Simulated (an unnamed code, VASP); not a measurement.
One calculation of MgO, two programs

```
Mg O
1.0
     3.28822    0.00000    0.00000
    -1.64411    2.84768    0.00000
     0.00000    0.00000    5.03437
Mg O
2 2
Direct
  0.33333 0.66667 0.99016
  0.66667 0.33333 0.49016
  0.33333 0.66667 0.38484
  0.66667 0.33333 0.88484
```

Alike in both runs: task single point; functional LDA; k mesh 12 × 12 × 6; no spin polarisation.

```csv
,VASP,unnamed code
version,VASP 6.6.1,unnamed code
potentials or method,"VASP PAW LDA potentials, release 64 (Mg, O)","plane waves, PAW"
plane-wave cutoff (eV),520,420
occupations,"gaussian, width 0.01 eV",fixed
valence electrons in the cell,16,32
```

|  | VASP | unnamed code | unnamed code less VASP |
| --- | --- | --- | --- |
| gap on the k mesh at the Fermi level (eV) | 3.43 | 3.44 | +0.001 |
| pressure (GPa) | -4.8 | -3.7 | +1.09 |
| traceless stress, the component that is largest in VASP (GPa) | 0.24 | 0.10 | -0.141 |
| rms of the force components (eV/Å) | 0.011 | 0.006 | -0.0052 |

LDA's correlation is that of Perdew and Zunger in VASP and of Perdew and Wang (1992) in the unnamed code. Atom by atom the forces differ by 0.005 eV/Å (rms over components). VASP's potentials hold 16 valence electrons a cell and the unnamed code's 32, so a difference there can come from the potentials and not from the codes.

Run times:

- unnamed code: 6.8 s of wall time on 2 threads of an Arm Neoverse N1, started by `dft run input.yaml --threads 2 --pin off --max-ram 2211MiB --backend cpu --events-out ev --progress --plain --runs-dir out`.

Each run was timed once on a shared host, so it is rough. A time includes anything else that the run computed. The unnamed code was a development build. These times show the scale of the cost.
